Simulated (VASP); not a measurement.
# B17N15 (a cell with a defect) in VASP: settings compared, part 2 of 2

VASP 6.6.1. The steps go on from the part before.

## Step 3: Single point, HSE06

File POSCAR:

```
B17N15
1.0
   -3.6241103844      3.6241103844     -3.6241103844
    3.6241103844      3.6241103844      3.6241103844
    3.6241103844     -3.6241103844     -3.6241103844
B N
17 15
Direct
   -0.0002606094      0.0005044070      0.0017823612
   -0.0009547121      0.2499502774      0.7516375758
   -0.0009534904      0.5001519797      0.5014378994
   -0.0002635508      0.7502963142      0.2519791026
    0.2491837134     -0.0002548820      0.7508826687
    0.2462853885      0.2499492116      0.5014288826
    0.2491909785      0.4994048490      0.2512352091
    0.2499389664      0.7503016563      0.0017842695
    0.4993882146     -0.0031444101      0.5014362683
    0.4993923640      0.2499529759      0.2483326553
    0.4993924844      0.5001548263      0.0010913978
    0.4993901645      0.7496070862      0.7516357592
    0.7488391369     -0.0002533909      0.2512291064
    0.7495924616      0.2499509154      0.0010902211
    0.7524779192      0.5030511767      0.7545270360
    0.7495920248      0.7496035524      0.5014345554
    0.4993820895      0.2499499713      0.5014255930
   -0.0082933509     -0.0037439529      0.2477400076
   -0.0006046230      0.2499549328      0.0014405294
    0.0070628038      0.5039345065      0.7554208333
   -0.0006119840      0.7499454968      0.5014272832
    0.2456942421     -0.0037402079     -0.0062461387
    0.2454036351      0.2499472222      0.7551214893
    0.2454055506      0.5036448022      0.5014365369
    0.2456974973      0.7422742574      0.2477416822
    0.4993911707     -0.0040316714      0.7551288240
    0.4993920678      0.5036473681      0.2474511321
    0.4993853708      0.7499522666      0.0014311185
    0.7530812669     -0.0040320132      0.5014352800
    0.7530832385      0.2499493622      0.2474495315
    0.7533719965      0.5039360187      0.0091094957
    0.7533774560      0.7576363204      0.7554201116
```

File INCAR.step1:

```
SYSTEM = B17N15
PREC = Accurate ; ENCUT = 520
EDIFF = 1E-5 ; ISMEAR = -1
SIGMA = 0.01 ; LREAL = Auto
LASPH = .True. ; NELM = 120
ALGO = Normal ; ISIF = 2
LWAVE = .True. ; GGA = PE
NELECT = 128.0 ; NBANDS = 85
GGA_COMPAT = .False.
```

File INCAR.step2:

```
SYSTEM = B17N15
PREC = Accurate ; ENCUT = 520
EDIFF = 1E-6 ; ISMEAR = -1
SIGMA = 0.01 ; LREAL = Auto
LASPH = .True. ; NELM = 120
ALGO = Normal ; ISIF = 2
LWAVE = .False. ; LCHARG = .True.
GGA = PE ; LHFCALC = .True.
HFSCREEN = 0.2079 ; PRECFOCK = Fast
LELF = .True. ; LVHAR = .True.
ISTART = 1 ; NELECT = 128.0
NBANDS = 85 ; GGA_COMPAT = .False.
```

File KPOINTS:

```
Automatic mesh
0
Gamma
  1 1 1
  0.25 0.25 0.25
```

Potentials or basis: VASP PAW PBE potentials, release 64 (B, N).

Launch:

```console
$ cat potpaw_PBE.64/B/POTCAR potpaw_PBE.64/N/POTCAR > POTCAR
$ cp INCAR.step1 INCAR
$ mpirun -np 1 vasp_std > vasp.out
$ cp INCAR.step2 INCAR
$ mpirun -np 1 vasp_std > vasp.out
```

Wall time 6 min (1 thread of Intel Xeon 8259CL, shared host); peak memory 0.44 GiB.

Results (log left out):

| Item | Value |
| --- | --- |
| Free energy | -296.7287 eV |
| Largest force | 0.102 eV/Å |

Forces on the atoms (eV/Å):
```
B    0.004  0.004  0.015
B    0.005 -0.004 -0.014
B    0.004  0.015  0.004
B    0.004 -0.015 -0.004
B   -0.005 -0.013  0.005
B    0.059 -0.058  0.058
B   -0.004 -0.004  0.014
B   -0.015  0.004 -0.004
B   -0.058 -0.058 -0.059
B   -0.059  0.058  0.059
B    0.014  0.005  0.005
B    0.014 -0.004 -0.005
B   -0.014 -0.004  0.004
B   -0.005  0.005 -0.014
B    0.059  0.058 -0.059
B   -0.004  0.015 -0.004
B    0.000  0.000  0.000
N    0.003 -0.010  0.009
N    0.000  0.000  0.000
N    0.003  0.009 -0.010
N    0.001  0.000 -0.001
N   -0.010  0.002  0.010
N    0.010 -0.010  0.003
N    0.010 -0.003  0.010
N   -0.009 -0.010 -0.003
N   -0.003 -0.010 -0.010
N   -0.003  0.009  0.010
N    0.000  0.000  0.000
N   -0.010 -0.003 -0.010
N   -0.010  0.009  0.003
N    0.010  0.003 -0.010
N    0.010  0.009 -0.003
```

Levels at points of the mesh, in eV from the Fermi level:
```csv
k point,band 61,band 62,band 63,band 64,band 65,band 66,band 67,band 68
"(0.25, 0.25, 0.25)",-3.41,-0.30,-0.30,-0.30,6.84,6.84,6.84,6.85
```

Caveat: the k points lie up to 1.23 Å⁻¹ apart, too coarse for converged energies, forces and pressures; the cell carries a net charge on a neutralising background, which shifts energy and pressure; the cell is charged against a uniform background, so pressure and absolute levels hang on convention; the PAW data sets were made with another functional, which shifts forces and pressure a little.

## Step 4: Single point, PBE

File INCAR:

```
SYSTEM = B17N15
ALGO     = Normal         ! electronic algorithm
EDIFF    = 1E-6           ! SCF threshold, eV
ENCUT    = 520            ! plane-wave cutoff, eV
GGA      = PE             ! functional
GGA_COMPAT= .FALSE.      
ISIF     = 2              ! what is computed and relaxed
ISMEAR   = -1             ! smearing method
LASPH    = .TRUE.         ! aspherical terms in the spheres
LCHARG   = .FALSE.        ! write CHGCAR
LREAL    = Auto         
LWAVE    = .FALSE.        ! write WAVECAR
NBANDS   = 85             ! bands
NELECT   = 128.0        
NELM     = 120            ! most SCF steps
PREC     = Accurate       ! precision mode
SIGMA    = 0.01           ! smearing width, eV
```

File KPOINTS:

```
Automatic mesh
0
Gamma
  2 2 2
  0.5 0.5 0.5
```

POSCAR is that of step 3.

Launch:

```console
$ cat potpaw_PBE.64/B/POTCAR potpaw_PBE.64/N/POTCAR > POTCAR
$ mpirun -np 1 vasp_std > vasp.out
```

It took 3.2 min on 1 thread of Intel Xeon 8259CL, shared host; peak memory 0.34 GiB.

Results (log left out):

```
Free energy   : -252.5730 eV
Largest force : 0.077 eV/Å
```

Forces on the atoms (eV/Å):
```
B    0.038  0.038  0.021
B    0.039 -0.038 -0.020
B    0.038  0.021  0.038
B    0.038 -0.021 -0.038
B   -0.039 -0.019  0.039
B   -0.011  0.011 -0.011
B   -0.038 -0.038  0.020
B   -0.021  0.038 -0.038
B    0.011  0.011  0.011
B    0.011 -0.012 -0.011
B    0.020  0.039  0.039
B    0.020 -0.038 -0.039
B   -0.020 -0.038  0.038
B   -0.039  0.039 -0.020
B   -0.011 -0.011  0.011
B   -0.038  0.021 -0.038
B    0.000  0.000  0.000
N    0.008  0.053 -0.054
N    0.000  0.000  0.000
N    0.009 -0.054  0.054
N    0.001  0.000 -0.001
N    0.054  0.008 -0.054
N   -0.054  0.053  0.008
N   -0.054 -0.009 -0.053
N    0.054  0.053 -0.008
N   -0.008  0.053  0.054
N   -0.008 -0.054 -0.054
N    0.000  0.000  0.000
N    0.053 -0.009  0.054
N    0.054 -0.054  0.008
N   -0.054  0.008  0.054
N   -0.054 -0.054 -0.009
```

Levels at points of the mesh, in eV from the Fermi level:
| k point | band 60 | band 61 | band 62 | band 63 | band 64 | band 65 | band 66 | band 67 | band 68 | band 69 |
| --- | --- | --- | --- | --- | --- | --- | --- | --- | --- | --- |
| (0.25, 0.25, 0.25) | -3.23 | -3.23 | -0.31 | -0.31 | -0.31 | 5.39 | 5.39 | 5.39 | 5.39 | 5.39 |

Caveat: the k points lie up to 0.61 Å⁻¹ apart; the cell carries a net charge on a neutralising background, which shifts energy and pressure; the cell is charged against a uniform background, so pressure and absolute levels hang on convention.

## Step 5: Single point, LDA, collinear spin

File INCAR:

```
PREC = Accurate
ENCUT = 520
EDIFF = 1E-6
ISMEAR = -1
SIGMA = 0.01
LREAL = Auto
LASPH = True
NELM = 200
ALGO = Normal
ISIF = 2
LWAVE = False
LCHARG = False
ISPIN = 2
MAGMOM = 0.01 0 0 0.01 0.01 0.03 0 0.01 0.03 0.12 0.01 0 0 0.01 0.12 0 0.34 0.04 0.02 0.03 0.01 0.05 0.04 0 0.04 0.04 0.03 0.02 0 0.03 0.05 0.03
LORBIT = 11
NUPDOWN = 2.0
GGA = CA
NBANDS = 89
GGA_COMPAT = False
```

File KPOINTS:

```
Automatic mesh
0
Gamma
  1 1 1
  0.25 0.25 0.25
```

File POSCAR:

```
B17N15
1.0
   -3.6241103844      3.6241103844     -3.6241103844
    3.6241103844      3.6241103844      3.6241103844
    3.6241103844     -3.6241103844     -3.6241103844
B N
17 15
Direct
   -0.0001409375     -0.0007352039      0.0004908423
   -0.0017927857      0.2458382597      0.7489169426
   -0.0020263805      0.4997105162      0.4987496146
    0.0026629005      0.7505773887      0.2519615081
    0.2494633643     -0.0026484512      0.7455361483
    0.2376621076      0.2555160679      0.4986959990
    0.2477813603      0.4959390158      0.2486080512
    0.2513983748      0.7477893768      0.0005160780
    0.5076929398     -0.0143805490      0.4988402458
    0.4985621439      0.2465290086      0.2296626158
    0.4981406671      0.4975411220     -0.0029894674
    0.4979336247      0.7460593486      0.7489121436
    0.7480182311     -0.0043003293      0.2486110037
    0.7496271983      0.2460389481     -0.0029766022
    0.7677229403      0.5155250520      0.7678424315
    0.7518291762      0.7458688782      0.4987656260
    0.4881848686      0.2360795536      0.4987379282
   -0.0058143238     -0.0044883671      0.2458443449
   -0.0013682484      0.2465254565     -0.0012541875
    0.0010059560      0.4981042345      0.7498203432
   -0.0004464883      0.7474422886      0.4987453896
    0.2471913187     -0.0049061481     -0.0045757854
    0.2471131175      0.2483917117      0.7515910135
    0.2433528250      0.5019188635      0.4987346101
    0.2476479099      0.7421541857      0.2458996442
    0.5005088919     -0.0050153080      0.7516379133
    0.4991541445      0.4978226785      0.2476923867
    0.4986315413      0.7465247481     -0.0012478393
    0.7540387080     -0.0087425455      0.4987666829
    0.7498935354      0.2470513858      0.2477345044
    0.7505169754      0.4983995487      0.0020714111
    0.7501814077      0.7488048254      0.7497724331
```

Potentials or basis: VASP PAW LDA potentials, release 64 (B, N).

Launch:

```console
$ cat potpaw_LDA.64/B/POTCAR potpaw_LDA.64/N/POTCAR > POTCAR
$ mpirun -np 1 vasp_std > vasp.out
```

It took 66 s on 1 thread of Intel Xeon (Emerald Rapids), shared host; peak memory 0.28 GiB.

Results (log left out):

* Free energy: -299.9385 eV
* Pressure: -3.8 GPa
* Largest force: 0.131 eV/Å
* Net moment: 2.00 μB per cell
* Site moments: B +0.01, +0.00, +0.06, +0.19, +0.52 (each value once); N +0.04, +0.02, +0.03, +0.01, +0.05, +0.00 (each value once) μB
* Valence electrons inside the program's atomic spheres: B 2.04, 2.07, 2.03, 2.13, 2.24 (each value once); N 3.93, 3.94, 3.95, 3.92, 3.96 (each value once)

Forces on the atoms (eV/Å):
```
B   -0.010  0.004  0.001
B   -0.007  0.014  0.003
B   -0.005  0.002 -0.007
B   -0.003 -0.001  0.000
B    0.002 -0.001 -0.001
B    0.070 -0.082  0.074
B    0.003  0.015 -0.001
B   -0.001  0.003  0.008
B   -0.074 -0.081 -0.071
B   -0.022  0.034  0.019
B   -0.002  0.002 -0.005
B   -0.002  0.014  0.005
B   -0.002  0.012 -0.005
B    0.006  0.001 -0.001
B    0.022  0.037 -0.016
B    0.006  0.003  0.008
B    0.001  0.032 -0.001
N   -0.003 -0.006  0.002
N    0.002 -0.001 -0.001
N    0.010  0.009 -0.013
N    0.002 -0.005  0.000
N   -0.006  0.002  0.007
N    0.007 -0.008 -0.008
N   -0.006 -0.013 -0.007
N   -0.004 -0.006  0.006
N    0.006 -0.007 -0.007
N   -0.008  0.009  0.015
N    0.001  0.000 -0.001
N    0.008 -0.011  0.006
N   -0.015  0.013  0.010
N    0.008  0.004 -0.008
N    0.015  0.011 -0.010
```

Stress tensor (GPa, compression positive):
```
-2.68 -0.01  3.03
-0.01 -6.22  0.00
 3.03  0.00 -2.63
```

Caveat: the k points lie up to 1.23 Å⁻¹ apart, too coarse for converged energies, forces and pressures; the total moment is fixed, so each spin has its own Fermi level and the state may be an excited one.
